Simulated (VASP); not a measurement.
# GaAs (F-43m) in VASP: single point with PBE

Aim: the single point of GaAs with PBE.

Everything below comes from runs of VASP 6.6.1. Logs are shortened: lines on timing, memory, paths and dates and some standing lists are left out, and cuts for length are marked.

### Step 1. The cell of the first run

The structure is cubic, space group F-43m (No. 216). Conventional cell: a = 5.744 Å, b = 5.744 Å, c = 5.744 Å, α = 90.00°, β = 90.00°, γ = 90.00°. Ga (site symmetry -43m) has 4 As at 2.49 Å within 3.3 Å. Within 3.3 Å of As (site symmetry -43m) lie 4 Ga at 2.49 Å.

### Step 2. Single point, PBE, non-collinear spin, zero start, spin-orbit coupling

Input file INCAR:

```
PREC = Accurate ; ENCUT = 500
EDIFF = 1E-6 ; ISMEAR = 0
SIGMA = 0.05 ; LREAL = F
LASPH = T ; NELM = 200
ALGO = Normal ; ISIF = 2
LWAVE = F ; LCHARG = F
MAGMOM = 0 0 0 0 0 0 ; LORBIT = 11
LSORBIT = T ; GGA_COMPAT = F
LORBMOM = T ; GGA = PE
NBANDS = 30
```

Input file KPOINTS:

```
regular mesh
0
Gamma
  6 6 6
```

Input file POSCAR:

```
GaAs
1.0
    0.0000000000      2.8718388288      2.8718388288
    2.8718388288      0.0000000000      2.8718388288
    2.8718388288      2.8718388288      0.0000000000
Ga As
1 1
Direct
    0.0000000000      0.0000000000      0.0000000000
    0.2500000000      0.2500000000      0.2500000000
```

Potentials or basis: VASP PAW PBE potentials, release 64 (Ga_d, As).

On the command line:

```sh
cat potpaw_PBE.64/Ga_d/POTCAR potpaw_PBE.64/As/POTCAR > POTCAR
mpirun -np 1 vasp_ncl > vasp.out
```

OUTCAR:

```text
PREC = Accurate
   ENCUT = 500
   EDIFF = 1E-6
   ISMEAR = 0
   LREAL = F
   LASPH = T
   NELM = 200
   ISIF = 2
   LORBIT = 11
   LSORBIT = T
   GGA = PE

 ion  position               nearest neighbor table
   1  0.000  0.000  0.000-   2 2.49   2 2.49   2 2.49   2 2.49
   2  0.250  0.250  0.250-   1 2.49   1 2.49   1 2.49   1 2.49

  LATTYP: Found a face centered cubic cell.
 ALAT       =     5.7436776576

  Lattice vectors:

 A1 = (   0.0000000000,   2.8718388288,   2.8718388288)
 A2 = (   2.8718388288,   0.0000000000,   2.8718388288)
 A3 = (   2.8718388288,   2.8718388288,   0.0000000000)

Analysis of symmetry for initial positions (statically):
=====================================================================
 Subroutine PRICEL returns:
 Original cell was already a primitive cell.

 Routine SETGRP: Setting up the symmetry group for a
 face centered cubic supercell.

 Subroutine GETGRP returns: Found 24 space group operations
 (whereof 24 operations were pure point group operations)
 out of a pool of 48 trial point group operations.

The static configuration has the point symmetry T_d .

Analysis of symmetry for dynamics (positions and initial velocities):
=====================================================================
 Subroutine PRICEL returns:
 Original cell was already a primitive cell.

 Routine SETGRP: Setting up the symmetry group for a
 face centered cubic supercell.

 Subroutine GETGRP returns: Found 24 space group operations
 (whereof 24 operations were pure point group operations)
 out of a pool of 48 trial point group operations.

The dynamic configuration has the point symmetry T_d .

Analysis of structural, dynamic, and magnetic symmetry:
=====================================================================
 Subroutine PRICEL returns:
 Original cell was already a primitive cell.

 Routine SETGRP: Setting up the symmetry group for a
 face centered cubic supercell.

 Subroutine GETGRP returns: Found 24 space group operations
 (whereof 24 operations were pure point group operations)
 out of a pool of 48 trial point group operations.

The overall configuration has the point symmetry T_d .

 Subroutine INISYM returns: Found 24 space group operations
 (whereof 24 operations are pure point group operations),
 and found     1 'primitive' translations

----------------------------------------------------------------------------------------

                                     Primitive cell

  volume of cell :      47.3707

  direct lattice vectors                    reciprocal lattice vectors
     0.000000000  2.871838829  2.871838829    -0.174104478  0.174104478  0.174104478
     2.871838829  0.000000000  2.871838829     0.174104478 -0.174104478  0.174104478
     2.871838829  2.871838829  0.000000000     0.174104478  0.174104478 -0.174104478

  length of vectors
     4.061393421  4.061393421  4.061393421     0.301557802  0.301557802  0.301557802

  position of ions in fractional coordinates (direct lattice)
     0.000000000  0.000000000  0.000000000
     0.250000000  0.250000000  0.250000000

  ion indices of the primitive-cell ions
   primitive index   ion index
                 1           1
                 2           2

----------------------------------------------------------------------------------------

 KPOINTS: regular mesh

Automatic generation of k-mesh.
 Grid dimensions read from file:
 generate k-points for:    6    6    6

 Generating k-lattice:

  Cartesian coordinates                     Fractional coordinates (reciprocal lattice)
    -0.029017413  0.029017413  0.029017413     0.166666667  0.000000000  0.000000000
     0.029017413 -0.029017413  0.029017413     0.000000000  0.166666667  0.000000000
[... 94 lines left out ...]

 number of electron      17.9999987 magnetization       0.0000000     -0.0000000      0.0000000

 number of electron      17.9999987 magnetization      -0.0000000      0.0000000     -0.0000000

 Free energy of the ion-electron system (eV)
  ---------------------------------------------------
  ext. energy  EPLUGINS =         0.00000000
  ---------------------------------------------------
  free energy    TOTEN  =        -8.26869243 eV

  energy without entropy =       -8.26844313  energy(sigma->0) =       -8.26856778

 E-fermi :   3.6525     XC(G=0):  -9.3717

 val. band max:        3.6133786526   @ k =   0.0000   0.0000   0.0000
 cond. band min:       3.6744126326   @ k =   0.0000   0.0000   0.0000
 fundamental gap:      0.0610339800
 Fermi energy:         3.6525371586

 k-point     1 :       0.0000    0.0000    0.0000
  band No.  band energies     occupation
      1     -11.4814      1.00000
      2     -11.4814      1.00000
      3     -11.4814      1.00000
      4     -11.4814      1.00000
      5     -11.0519      1.00000
      6     -11.0519      1.00000
[... 715 lines left out ...]
     29      15.3398      0.00000
     30      15.4512      0.00000

------------------------ aborting loop because EDIFF is reached ----------------------------------------

  FORCE on cell =-STRESS in cart. coord.  units (eV):
  Direction    XX          YY          ZZ          XY          YZ          ZX
  --------------------------------------------------------------------------------------
  -------------------------------------------------------------------------------------
  Total        0.0609015      0.0609015      0.0609015      0.0000000     -0.0000000     -0.0000000
  in kB        2.0598156      2.0598156      2.0598156      0.0000000     -0.0000000     -0.0000000
  external PRESSURE =       2.0598156 kB  Pullay stress =       0.0000000 kB

 VOLUME and BASIS-vectors are now :
 -----------------------------------------------------------------------------
  energy-cutoff  :      500.00
  volume of cell :       47.37
      direct lattice vectors                 reciprocal lattice vectors
     0.000000000  2.871838829  2.871838829    -0.174104478  0.174104478  0.174104478
     2.871838829  0.000000000  2.871838829     0.174104478 -0.174104478  0.174104478
     2.871838829  2.871838829  0.000000000     0.174104478  0.174104478 -0.174104478

 POSITION                                       TOTAL-FORCE (eV/Angst)
 -----------------------------------------------------------------------------------
      0.00000      0.00000      0.00000        -0.000000     -0.000000     -0.000000
      1.43592      1.43592      1.43592         0.000000      0.000000      0.000000
 -----------------------------------------------------------------------------------
    total drift:                                0.000000      0.000000      0.000000

  FREE ENERGIE OF THE ION-ELECTRON SYSTEM (eV)
  ---------------------------------------------------
  free  energy   TOTEN  =        -8.2686924273 eV

  energy  without entropy=       -8.2684431327  energy(sigma->0) =       -8.26856778

 orbital moment (x)

 # of ion     p       d       tot
 ----------------------------------------
  1         0.000   0.000   0.000
  2         0.000   0.000   0.000
 ----------------------------------------
            0.000   0.000   0.000

 orbital moment (y)

 # of ion     p       d       tot
 ----------------------------------------
  1         0.000   0.000   0.000
  2        -0.000   0.000  -0.000
 ----------------------------------------
           -0.000   0.000  -0.000

 orbital moment (z)

 # of ion     p       d       tot
 ----------------------------------------
  1         0.000   0.000   0.000
  2        -0.000  -0.000  -0.000
 ----------------------------------------
           -0.000   0.000  -0.000

 Spin-Orbit-Coupling matrix elements

 Ion:    1  E_soc:     -0.0116501
 l=   1
     0.0000000    -0.0011151    -0.0011151
    -0.0011151     0.0000000    -0.0011151
    -0.0011151    -0.0011151     0.0000000
 l=   2
     0.0000000    -0.0001635     0.0000000    -0.0001635    -0.0006631
    -0.0001635     0.0000000    -0.0004973    -0.0001635    -0.0001658
     0.0000000    -0.0004973     0.0000000    -0.0004973     0.0000000
    -0.0001635    -0.0001635    -0.0004973     0.0000000    -0.0001658
    -0.0006631    -0.0001658     0.0000000    -0.0001658     0.0000000
 l=   3
     0.0000000     0.0000000     0.0000000     0.0000000     0.0000000     0.0000000     0.0000000
     0.0000000     0.0000000     0.0000000     0.0000000     0.0000000     0.0000000     0.0000000
     0.0000000     0.0000000     0.0000000     0.0000000     0.0000000     0.0000000     0.0000000
     0.0000000     0.0000000     0.0000000     0.0000000     0.0000000     0.0000000     0.0000000
     0.0000000     0.0000000     0.0000000     0.0000000     0.0000000     0.0000000     0.0000000
     0.0000000     0.0000000     0.0000000     0.0000000     0.0000000     0.0000000     0.0000000
     0.0000000     0.0000000     0.0000000     0.0000000     0.0000000     0.0000000     0.0000000

 Ion:    2  E_soc:     -0.0244669
 l=   1
     0.0000000    -0.0040707    -0.0040707
    -0.0040707     0.0000000    -0.0040707
    -0.0040707    -0.0040707     0.0000000
 l=   2
     0.0000000    -0.0000037     0.0000000    -0.0000037    -0.0000035
    -0.0000037     0.0000000    -0.0000026    -0.0000037    -0.0000009
     0.0000000    -0.0000026     0.0000000    -0.0000026     0.0000000
    -0.0000037    -0.0000037    -0.0000026     0.0000000    -0.0000009
    -0.0000035    -0.0000009     0.0000000    -0.0000009     0.0000000
 l=   3
     0.0000000     0.0000000     0.0000000     0.0000000     0.0000000     0.0000000     0.0000000
     0.0000000     0.0000000     0.0000000     0.0000000     0.0000000     0.0000000     0.0000000
     0.0000000     0.0000000     0.0000000     0.0000000     0.0000000     0.0000000     0.0000000
     0.0000000     0.0000000     0.0000000     0.0000000     0.0000000     0.0000000     0.0000000
     0.0000000     0.0000000     0.0000000     0.0000000     0.0000000     0.0000000     0.0000000
     0.0000000     0.0000000     0.0000000     0.0000000     0.0000000     0.0000000     0.0000000
     0.0000000     0.0000000     0.0000000     0.0000000     0.0000000     0.0000000     0.0000000

 total charge

# of ion       s       p       d       tot
------------------------------------------
    1        0.879   0.758   9.986  11.623
    2        1.211   1.570   0.028   2.809
--------------------------------------------------
tot          2.090   2.327  10.014  14.432

 magnetization (x)

# of ion       s       p       d       tot
------------------------------------------
    1        0.000   0.000   0.000   0.000
    2       -0.000  -0.000  -0.000  -0.000
--------------------------------------------------
tot         -0.000  -0.000  -0.000  -0.000

 magnetization (y)

# of ion       s       p       d       tot
------------------------------------------
    1        0.000   0.000   0.000   0.000
    2       -0.000  -0.000  -0.000  -0.000
--------------------------------------------------
tot         -0.000  -0.000  -0.000  -0.000

 magnetization (z)

# of ion       s       p       d       tot
------------------------------------------
    1        0.000   0.000   0.000   0.000
    2       -0.000  -0.000  -0.000  -0.000
--------------------------------------------------
tot          0.000   0.000  -0.000   0.000
```

Wall time 1.7 min (1 thread of Intel Xeon 8481C, shared host); peak memory 0.29 GiB.

Results:

```
Free energy                                           : -8.2687 eV
Pressure                                              : 0.2 GPa
Net moment                                            : 0.00 μB per cell
Valence electrons inside the program's atomic spheres : Ga 11.62; As 2.81
```

Moments on the atoms (μB; x, y, z):
```
Ga  0.00 0.00 0.00
As  0.00 0.00 0.00
```
